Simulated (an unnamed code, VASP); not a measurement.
# HfGa2Te3 in VASP and in the unnamed code

```
CELL_PARAMETERS angstrom
-2.93035 2.93035 6.19596
2.93035 -2.93035 6.19596
2.93035 2.93035 -6.19596
ATOMIC_POSITIONS crystal
Hf 0.50000 0.50000 0.00000
Ga 0.75000 0.25000 0.50000
Ga 0.25000 0.75000 0.50000
Te 0.50000 0.00000 0.50000
Te 0.00000 0.50000 0.50000
Te 0.00000 0.00000 0.00000
```

Alike in both runs: functional PBE; k mesh 10 × 10 × 10; occupations gaussian, width 0.1 eV; no spin polarisation.

The unnamed code relaxed the structure, and its values are those at the end. VASP's run is a single point on that final structure, the one shown.

|  | VASP | unnamed code |
| --- | --- | --- |
| version | VASP 6.6.1 | unnamed code |
| potentials or method | VASP PAW PBE potentials, release 64 (Hf_pv, Ga_d, Te) | scalar-relativistic, plane waves, PAW |
| plane-wave cutoff (eV) | 520 | 420 |
| valence electrons in the cell | 54 | 100 |

The unnamed code gave:

- gap on the k mesh at the Fermi level (eV): none
- pressure (GPa): 0.0

Question: What did VASP give for the same quantities?

Answer: gap on the k mesh at the Fermi level (eV): none; pressure (GPa): -0.1.

A gap of «none» marks a metal or a gap that the smearing closes. VASP's potentials hold 54 valence electrons a cell and the unnamed code's 100, so a difference there can come from the potentials and not from the codes.

Spin-orbit coupling is off throughout.

Time and hardware:

|  | VASP | unnamed code |
| --- | --- | --- |
| wall time | not given | 10 min |
| run on | 1 core | 1 thread |
| processor | Intel Xeon 6975P-C (Granite Rapids) | Intel Xeon at 2.5 GHz (Skylake/Cascade Lake) |
| launch command | `mpirun -np 1 vasp_std > vasp.out` | `dft run input.yaml --threads 1 --pin off --max-ram 2560MiB --backend cpu --events-out ev --progress --plain --runs-dir out` |

Each time is that of a single run on a host shared with other jobs, which can slow it. The unnamed code's time covers its whole relaxation, of 4 steps. The unnamed code was a development build.
